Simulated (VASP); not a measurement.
A run of VASP 6.6.1 is set up as follows.

Contents of INCAR:

```
ALGO = Normal ; EDIFF = 1E-6
ENCUT = 600 ; GGA = PE
GGA_COMPAT = F ; ISIF = 2
ISMEAR = 0 ; LASPH = T
LCHARG = F ; LREAL = F
LWAVE = F ; NBANDS = 16
NELM = 120 ; PREC = Accurate
SIGMA = 0.05
```

KPOINTS

```
k-points
0
Gamma
  12 12 4
```

File POSCAR:

```
BN
1.0
    2.5665914969      0.0000000000      0.0000000000
   -1.2832957485      2.2227334374      0.0000000000
    0.0000000000      0.0000000000      6.8277300000
B N
2 2
Direct
    0.3333333333      0.6666666667      0.2500000000
    0.6666666667      0.3333333333      0.7500000000
    0.3333333333      0.6666666667      0.7500000000
    0.6666666667      0.3333333333      0.2500000000
```

Potentials or basis: VASP PAW PBE potentials, release 64 (B, N).

Command:

```console
$ cat potpaw_PBE.64/B/POTCAR potpaw_PBE.64/N/POTCAR > POTCAR
$ mpirun -np 1 vasp_std > vasp.out
```

What does it give for the pressure?

-12.9 GPa.

What does it give for the band gap on the k mesh?

4.19 eV (least direct gap 4.46 eV).

Stress tensor (GPa, compression positive):
```
-20.19   0.00   0.00
  0.00 -20.19   0.00
  0.00   0.00   1.74
```

Caveat: the cell differs from its parent crystal (strain +0.025 along x and y, +0.025 along z); the stress differs along the axes, from -20 to 2 GPa; this functional lacks dispersion, which binds layers or chains, so the pressure and a relaxed spacing across them are unreliable. A k mesh can miss the band edges.

Timing: the PBE single point behind this (4 atoms in its input) took 62 s of wall time on one MPI rank of Intel Xeon (Emerald Rapids). The host was shared with other jobs.
